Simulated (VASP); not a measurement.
Input of a VASP 6.6.1 run:

INCAR

```
  ALGO = Normal
  EDIFF = 1E-6
  ENCUT = 500
  GGA = PE
  GGA_COMPAT = False
  ISIF = 2
  ISMEAR = 0
  LASPH = True
  LCHARG = True
  LELF = True
  LREAL = False
  LVHAR = True
  LWAVE = False
  NBANDS = 18
  NELM = 120
  PREC = Accurate
  SIGMA = 0.05
```

Contents of KPOINTS:

```
k-points
0
Gamma
  12 12 8
```

File POSCAR:

```
PtSe2
1.0
    3.7240000000      0.0000000000      0.0000000000
   -1.8620000000      3.2250786000      0.0000000000
    0.0000000000      0.0000000000      5.0620000000
Pt Se
1 2
Direct
    0.0000000000      0.0000000000      0.0000000000
    0.3333333300      0.6666666700      0.2500000000
    0.6666666700      0.3333333300      0.7500000000
```

Potentials or basis: VASP PAW PBE potentials, release 64 (Pt, Se).

Run with:

```sh
$ cat potpaw_PBE.64/Pt/POTCAR potpaw_PBE.64/Se/POTCAR > POTCAR
$ mpirun -np 1 vasp_std > vasp.out
```

Question: Predict the largest force.

Answer: 0.563 eV/Å.

Question: What does it give for the band gap on the k mesh?

Answer: Zero (bands 11 and 12 overlap by 0.38 eV).

Question: Estimate the pressure.

Answer: 7.3 GPa.

Stress tensor (GPa, compression positive):
```
7.96 0.00 0.00
0.00 7.96 0.00
0.00 0.00 6.01
```

Caveat: the cell stands under pressure; spin-orbit coupling is left out, which moves the levels of the heavy elements.

Timing: the PBE single point behind this (3 atoms in its input) took 79 s (wall time) on one MPI rank of Intel Xeon (Emerald Rapids). The host was shared with other jobs, which can slow a run.
